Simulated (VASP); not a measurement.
Crystal: AlN.

```
Al N
1.0
     2.85572    0.00000    0.00000
    -1.42786    2.47313    0.00000
     0.00000    0.00000    4.88310
Al N
2 2
Cartesian
  0.0000 0.0000 0.0000
  0.0000 0.0000 2.4416
  0.0000 1.6488 1.2208
  1.4279 0.8244 3.6623
```

* Program: VASP 6.6.1
* Task: relaxation of cell and atoms
* Functional: LDA
* Potentials or basis: VASP PAW LDA potentials, release 64 (Al, N)
* Cutoff: 600 eV
* k mesh: 12 × 12 × 6
* Occupations: fermi-dirac, width 0.02 eV
* Spin: no spin polarisation

At the start: pressure -10.7 GPa; volume 8.62 Å³/atom.

Q: How do energy, volume and symmetry change on relaxing?

A: Over 8 steps the energy falls by 12.7 meV/atom and the volume is 8.25 Å³/atom (-4.3 %); space group P6_3/mmc (No. 194, to 0.1 Å) before and after.

Step by step:
```
step  energy change (eV)  largest force (eV/Å)  pressure (GPa)  volume (Å³)
   1              0.0000                0.0000          -10.69        34.49
   2             -0.0024                0.0000           11.90        31.69
   3             -0.0506                0.0000           -0.14        33.04
   4             -0.0506                0.0000            0.10        33.01
   5             -0.0506                0.0000            0.20        32.98
   6             -0.0509                0.0000            0.15        32.99
   7             -0.0509                0.0000           -0.10        33.02
   8             -0.0509                0.0000            0.00        33.01
```

Final structure:
```
CELL_PARAMETERS angstrom
2.81349 0.00000 0.00000
-1.40674 2.43655 0.00000
0.00000 0.00000 4.81542
ATOMIC_POSITIONS crystal
Al 0.00000 0.00000 0.00000
Al 0.00000 0.00000 0.50000
N 0.33333 0.66667 0.25000
N 0.66667 0.33333 0.75000
```

Timing: the LDA cell relaxation behind this (4 atoms in its input) took 39 s of wall time on one MPI rank of Intel Xeon 6975P-C (Granite Rapids). Command: `mpirun -np 1 vasp_std > vasp.out`. The host was shared with other jobs.
